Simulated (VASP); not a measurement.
# PtSe2 (P-3m1) in VASP: a series of runs

PtSe2 is run at these levels: PBEsol+D3(BJ); tasks: single point.

Everything below comes from runs of VASP 6.6.1. Logs are shortened: lines on timing, memory, paths and dates and some standing lists are left out, and cuts for length are marked.

## (1) The cell of the first run

It takes space group P-3m1 (No. 164, trigonal). Conventional cell: a = 3.808 Å, b = 3.808 Å, c = 4.464 Å, α = 90.00°, β = 90.00°, γ = 120.00°. Pt (site symmetry -3m) has 6 Se at 2.39 Å within 3.2 Å. Within 3.2 Å of Se (site symmetry 3m) lie 3 Pt at 2.39 Å and 3 Se at 2.87 Å.

## (2) Single point, PBEsol+D3(BJ)

Contents of INCAR:

```
ALGO = Normal
EDIFF = 1E-6
ENCUT = 500
GGA = PS
GGA_COMPAT = False
ISIF = 2
ISMEAR = 0
IVDW = 12
LASPH = True
LCHARG = True
LELF = True
LREAL = False
LVHAR = True
LWAVE = False
NBANDS = 18
NELM = 120
PREC = Accurate
SIGMA = 0.15
```

Contents of KPOINTS:

```
k-points
0
Gamma
  12 12 8
```

Contents of POSCAR:

```
PtSe2
1.0
    3.8078162230      0.0000000000      0.0000000000
   -1.9039081115      3.2976655820      0.0000000000
    0.0000000000      0.0000000000      4.4635221766
Pt Se
1 2
Direct
    0.0000000000      0.0000000000      0.0000000000
    0.3333333333      0.6666666667      0.2073517459
    0.6666666667      0.3333333333      0.7926482541
```

Potentials or basis: VASP PAW PBE potentials, release 64 (Pt, Se).

Command:

```sh
$ cat potpaw_PBE.64/Pt/POTCAR potpaw_PBE.64/Se/POTCAR > POTCAR
$ mpirun -np 1 vasp_std > vasp.out
```

OUTCAR:

```text
EDIFF = 1E-6
   ENCUT = 500
   GGA = PS
   ISIF = 2
   ISMEAR = 0
   IVDW = 12
   LASPH = True
   LREAL = False
   NELM = 120
   PREC = Accurate
 IVDW          = 12

 ion  position               nearest neighbor table
   1  0.000  0.000  0.000-   2 2.39   3 2.39   2 2.39   3 2.39   3 2.39   2 2.39
   2  0.333  0.667  0.207-   1 2.39   1 2.39   1 2.39
   3  0.667  0.333  0.793-   1 2.39   1 2.39   1 2.39

  LATTYP: Found a hexagonal cell.
 ALAT       =     3.8078162230
 C/A-ratio  =     1.1722000000

  Lattice vectors:

 A1 = (   3.8078162230,   0.0000000000,   0.0000000000)
 A2 = (  -1.9039081115,   3.2976655820,   0.0000000000)
 A3 = (   0.0000000000,   0.0000000000,   4.4635221766)

Analysis of symmetry for initial positions (statically):
=====================================================================
 Subroutine PRICEL returns:
 Original cell was already a primitive cell.

 Routine SETGRP: Setting up the symmetry group for a
 hexagonal supercell.

 Subroutine GETGRP returns: Found 12 space group operations
 (whereof 12 operations were pure point group operations)
 out of a pool of 24 trial point group operations.

The static configuration has the point symmetry D_3d.

Analysis of symmetry for dynamics (positions and initial velocities):
=====================================================================
 Subroutine PRICEL returns:
 Original cell was already a primitive cell.

 Routine SETGRP: Setting up the symmetry group for a
 hexagonal supercell.

 Subroutine GETGRP returns: Found 12 space group operations
 (whereof 12 operations were pure point group operations)
 out of a pool of 24 trial point group operations.

The dynamic configuration has the point symmetry D_3d.

 Subroutine INISYM returns: Found 12 space group operations
 (whereof 12 operations are pure point group operations),
 and found     1 'primitive' translations

----------------------------------------------------------------------------------------

                                     Primitive cell

  volume of cell :      56.0480

  direct lattice vectors                    reciprocal lattice vectors
     3.807816223  0.000000000  0.000000000     0.262617716  0.151622409  0.000000000
    -1.903908112  3.297665582  0.000000000     0.000000000  0.303244818  0.000000000
[... 83 lines left out ...]
   LSORBIT =      F    spin-orbit coupling
   LASPH  =      T    aspherical Exc in radial PAW
   ENCUT  =  500.0 eV  36.75 Ry    6.06 a.u.   6.94  6.94  8.14*2*pi/ulx,y,z
   NELM   =    120;   NELMIN=  2; NELMDL= -5     # of ELM steps
   EDIFF  = 0.1E-05   stopping-criterion for ELM
   LREAL  =      F    real-space projection
   EDIFFG = 0.1E-04   stopping-criterion for IOM
   NSW    =      0    number of steps for IOM
   IBRION =     -1    ionic relax: 0-MD 1-quasi-New 2-CG
   NFREE  =      0    steps in history (QN), initial steepest desc. (CG)
   ISIF   =      2    stress and relaxation
   ISYM   =      2    0-nonsym 1-usesym 2-fastsym
   POTIM  = 0.5000    time-step for ionic-motion
   TEBEG  =    0.0;   TEEND  =   0.0 temperature during run
   PSTRESS=    0.0 pullay stress
   NELECT =      22.0000    total number of electrons
   NUPDOWN=      -1.0000    fix difference up-down
   EMIN   =  10.00;   EMAX   =-10.00  energy-range for DOS
   EFERMI =   0.00;   METHOD = LEGACY
   ISMEAR =     0;   SIGMA  =   0.15  broadening in eV -4-tet -1-fermi 0-gaus
   EFERMI_NEDOS =   21; number of points for ismear=-14 and -15
   IALGO  =     38    algorithm
   IMIX   =      4    mixing-type and parameters
     AMIX     =   0.40;   BMIX     =  1.00
     AMIX_MAG =   1.60;   BMIX_MAG =  1.00
  volume/ion in A,a.u.               =      18.68       126.08
  Fermi-wavevector in a.u.,A,eV,Ry     =   1.198659  2.265137 19.548623  1.436783
  Thomas-Fermi vector in A             =   2.334542
   LORBIT       =      0    0 simple, 1 ext, 2 COOP (PROOUT), +10 PAW based schemes
   GGA     = PS    functional components
   LHFCALC =     F    Hartree Fock is set to
   AEXX    =    0.0000 exact exchange contribution
   IVDW    =    12    specifies the selected vdW correction
   LEPSILON=     F    determine dielectric tensor
   LRPA    =     F    only Hartree local field effects (RPA)
 non-spin polarized calculation
 Gauss-broadening in eV      SIGMA  =   0.15
  energy-cutoff  :      500.00
  volume of cell :       56.05
 maximum number of plane-waves:      1440
   NGX = 13   NGY = 13   NGZ = 17

 number of electron      22.0000002 magnetization

 Free energy of the ion-electron system (eV)
  ---------------------------------------------------
  ext. energy  EPLUGINS =         0.00000000
  ---------------------------------------------------
  free energy    TOTEN  =       -14.68504726 eV

  energy without entropy =      -14.68074000  energy(sigma->0) =      -14.68289363

 E-fermi :   7.6213     XC(G=0): -11.1274

 val. band max:        7.5581096918   @ k =   0.1667   0.1667   0.5000
 cond. band min:       7.6281462890   @ k =   0.1667   0.0833   0.0000
 fundamental gap:      0.0700365972
 Fermi energy:         7.6213174921

 k-point     1 :       0.0000    0.0000    0.0000
  band No.  band energies     occupation
      1      -9.7228      2.00000
      2      -4.9443      2.00000
      3      -0.8588      2.00000
      4      -0.8588      2.00000
      5       0.3206      2.00000
      6       2.8858      2.00000
[... 481 lines left out ...]
      5       0.9650      2.00000
      6       2.3520      2.00000
[... 10 lines left out ...]
     17      15.4574      0.00000
     18      16.5283      0.00000

 [... further k-points ...]

------------------------ aborting loop because EDIFF is reached ----------------------------------------

 Edisp (eV)   -1.39463

 E8    (eV) :    -0.9080

  FORCE on cell =-STRESS in cart. coord.  units (eV):
  Direction    XX          YY          ZZ          XY          YZ          ZX
  --------------------------------------------------------------------------------------
  -------------------------------------------------------------------------------------
  Total       8.35070     8.35070     5.70520     0.00000    -0.00000     0.00000
  in kB     238.71150   238.71150   163.08762     0.00000    -0.00000     0.00000
  external pressure =      213.50 kB  Pullay stress =        0.00 kB

 VOLUME and BASIS-vectors are now :
 -----------------------------------------------------------------------------
  energy-cutoff  :      500.00
  volume of cell :       56.05
      direct lattice vectors                 reciprocal lattice vectors
     3.807816223  0.000000000  0.000000000     0.262617716  0.151622409  0.000000000
    -1.903908112  3.297665582  0.000000000     0.000000000  0.303244818  0.000000000
     0.000000000  0.000000000  4.463522177     0.000000000  0.000000000  0.224038318

 POSITION                                       TOTAL-FORCE (eV/Angst)
 -----------------------------------------------------------------------------------
      0.00000      0.00000      0.00000         0.000000      0.000000      0.000000
     -0.00000      2.19844      0.92552        -0.000000     -0.000000      3.843822
      1.90391      1.09922      3.53800         0.000000      0.000000     -3.843822
 -----------------------------------------------------------------------------------
    total drift:                               -0.000000      0.000000     -0.000000

  FREE ENERGIE OF THE ION-ELECTRON SYSTEM (eV)
  ---------------------------------------------------
  free  energy   TOTEN  =       -16.0796735190 eV

  energy  without entropy=      -16.0753662596  energy(sigma->0) =      -16.07751989
```

Run time: 74 s. Hardware: 1 thread of Intel Xeon 8481C, shared host; peak memory 0.28 GiB.

What came out:

```yaml
Free_energy: -16.0797 eV
Pressure: 21.4 GPa
Largest_force: 3.844 eV/Å
Band_gap_on_the_k_mesh: zero (bands 11 and 12 overlap by 0.07 eV)
Dispersion_energy_per_atom: -0.465 eV
```

Forces in eV/Å, atoms in the order of the input:
```
Pt   0.000  0.000  0.000
Se   0.000  0.000  3.844
Se   0.000  0.000 -3.844
```

Levels at points of the mesh, in eV from the Fermi level:
| k point | band 9 | band 10 | band 11 | band 12 | band 13 | band 14 |
| --- | --- | --- | --- | --- | --- | --- |
| (0.00, 0.00, 0.00) | -1.74 | -1.74 | -0.74 | 1.75 | 1.75 | 4.01 |
| (0.50, 0.00, 0.00) | -4.61 | -2.87 | -2.79 | 0.91 | 3.15 | 4.08 |
| (0.00, 0.00, 0.50) | -2.00 | -2.00 | -1.30 | 2.50 | 2.50 | 5.51 |
| (0.50, 0.00, 0.50) | -4.10 | -3.06 | -0.85 | 1.02 | 1.73 | 4.94 |

Caveat: the stress differs along the axes, from 16 to 24 GPa; the PAW data sets were made with another functional, which shifts forces and pressure a little; spin-orbit coupling is left out, which moves the levels of the heavy elements.

## (3) Single point, PBEsol+D3(BJ)

Contents of INCAR:

```
PREC = Accurate
ENCUT = 500
EDIFF = 1E-6
ISMEAR = 0
SIGMA = 0.15
LREAL = F
LASPH = T
NELM = 120
ALGO = Normal
ISIF = 2
LWAVE = F
LCHARG = F
GGA = PS
IVDW = 12
NBANDS = 18
GGA_COMPAT = F
```

Contents of KPOINTS:

```
Automatic mesh
0
Gamma
  12 12 8
```

Contents of POSCAR:

```
PtSe2
1.0
    3.6441837788      0.0000000000      0.0000000000
   -1.8220918894      3.1559557285      0.0000000000
    0.0000000000      0.0000000000      4.8733669673
Pt Se
1 2
Direct
    0.0000000000      0.0000000000      0.0000000000
    0.3333333333      0.6666666667      0.3369505729
    0.6666666667      0.3333333333      0.6630494271
```

Potentials or basis: VASP PAW PBE potentials, release 64 (Pt, Se).

Command:

```sh
$ cat potpaw_PBE.64/Pt/POTCAR potpaw_PBE.64/Se/POTCAR > POTCAR
$ mpirun -np 1 vasp_std > vasp.out
```

Wall time 2.1 min (1 thread of Intel Xeon 8481C, shared host); peak memory 0.27 GiB.

Results (log left out):

* Free energy: -16.1451 eV
* Pressure: -6.7 GPa
* Largest force: 3.262 eV/Å
* Band gap on the k mesh: zero (bands 11 and 12 overlap by 0.75 eV)
* Dispersion energy per atom: -0.464 eV

Forces in eV/Å, atoms in the order of the input:
```
Pt   0.000  0.000  0.000
Se   0.000  0.000 -3.262
Se   0.000  0.000  3.262
```

Stress tensor (GPa, compression positive):
```
 -4.91   0.00   0.00
  0.00  -4.91   0.00
  0.00   0.00 -10.40
```

Levels at points of the mesh, in eV from the Fermi level:
```tsv
k point	band 8	band 9	band 10	band 11	band 12	band 13	band 14	band 15
(0.00, 0.00, 0.00)	-2.57	-0.69	-0.69	-0.41	-0.28	-0.28	3.68	5.48
(0.50, 0.00, 0.00)	-3.23	-2.19	-1.98	-1.58	0.07	2.90	4.75	5.93
(0.00, 0.00, 0.50)	-2.83	-2.65	-2.65	-2.14	2.09	2.09	5.42	5.53
(0.50, 0.00, 0.50)	-1.98	-1.60	-1.15	-0.94	-0.59	1.77	5.08	5.23
```

Caveat: the stress differs along the axes, from -10 to -5 GPa; the PAW data sets were made with another functional, which shifts forces and pressure a little; spin-orbit coupling is left out, which moves the levels of the heavy elements.

## (4) Single point, PBEsol+D3(BJ)

Contents of INCAR:

```
PREC = Accurate ; ENCUT = 500
EDIFF = 1E-6 ; ISMEAR = 0
SIGMA = 0.15 ; LREAL = False
LASPH = True ; NELM = 120
ALGO = Normal ; ISIF = 2
LWAVE = False ; LCHARG = True
GGA = PS ; IVDW = 12
LELF = True ; LVHAR = True
NBANDS = 18 ; GGA_COMPAT = False
```

Contents of KPOINTS:

```
regular mesh
0
Gamma
  12 12 8
```

Contents of POSCAR:

```
PtSe2
1.0
    3.7727397208      0.0000000000      0.0000000000
   -1.8863698604      3.2672884401      0.0000000000
    0.0000000000      0.0000000000      4.5469059115
Pt Se
1 2
Direct
    0.0000000000      0.0000000000      0.0000000000
    0.3333333333      0.6666666667      0.3153507684
    0.6666666667      0.3333333333      0.6846492316
```

Command:

```sh
$ cat potpaw_PBE.64/Pt/POTCAR potpaw_PBE.64/Se/POTCAR > POTCAR
$ mpirun -np 1 vasp_std > vasp.out
```

It used 77 s of CPU time on 1 thread of Intel Xeon 8481C, on a shared host.

Results (log left out):

```
Free energy                : -16.7793 eV
Pressure                   : -7.5 GPa
Largest force              : 2.337 eV/Å
Band gap on the k mesh     : zero (bands 11 and 12 overlap by 0.50 eV)
Dispersion energy per atom : -0.464 eV
```

Forces on the atoms (eV/Å):
```
Pt   0.000  0.000  0.000
Se   0.000  0.000 -2.337
Se   0.000  0.000  2.337
```

Stress tensor (GPa, compression positive):
```
-8.04  0.00  0.00
 0.00 -8.04  0.00
 0.00  0.00 -6.54
```

Levels at points of the mesh, in eV from the Fermi level:
```csv
k point,band 8,band 9,band 10,band 11,band 12,band 13,band 14,band 15
"(0.00, 0.00, 0.00)",-2.27,-0.56,-0.56,-0.07,-0.07,0.14,3.99,4.56
"(0.50, 0.00, 0.00)",-3.05,-2.48,-2.27,-2.25,0.35,3.11,5.99,6.32
"(0.00, 0.00, 0.50)",-2.59,-2.44,-2.44,-1.98,2.51,2.51,5.31,6.86
"(0.50, 0.00, 0.50)",-2.51,-2.25,-1.26,-0.95,-0.35,1.80,5.58,5.69
```

Caveat: the cell stands under tension; the PAW data sets were made with another functional, which shifts forces and pressure a little; spin-orbit coupling is left out, which moves the levels of the heavy elements.

## (5) Overview

| cell | gap on the mesh (eV) | pressure (GPa) | largest force (eV/Å) |
| --- | --- | --- | --- |
| a = 3.808, b = 3.808, c = 4.464 Å, angles 90.0, 90.0, 120.0°, 3 atoms, atomic positions A | none | 21.4 | 3.84 |
| a = 3.644, b = 3.644, c = 4.873 Å, angles 90.0, 90.0, 120.0°, 3 atoms, atomic positions B | none | -6.7 | 3.26 |
| a = 3.773, b = 3.773, c = 4.547 Å, angles 90.0, 90.0, 120.0°, 3 atoms, atomic positions C | none | -7.5 | 2.34 |

Alike in all rows: task single point; level PBEsol+D3(BJ); potentials or basis VASP PAW PBE potentials, release 64 (Pt, Se); no spin polarisation; k mesh 12 × 12 × 8; cutoff (eV) 500; smearing gaussian 0.15 eV.

Caveats: the PAW data sets were made with another functional, which shifts forces and pressure a little; spin-orbit coupling is left out, which moves the levels of the heavy elements; the stress differs along the axes, from 16 to 24 GPa (at least some runs); the stress differs along the axes, from -10 to -5 GPa (at least some runs); the cell stands under tension (at least some runs).

Total energies depend on the potentials used, so only differences within one code and one set of settings carry meaning.

The gap in the log of VASP goes by the Fermi energy; the results here count the filled bands.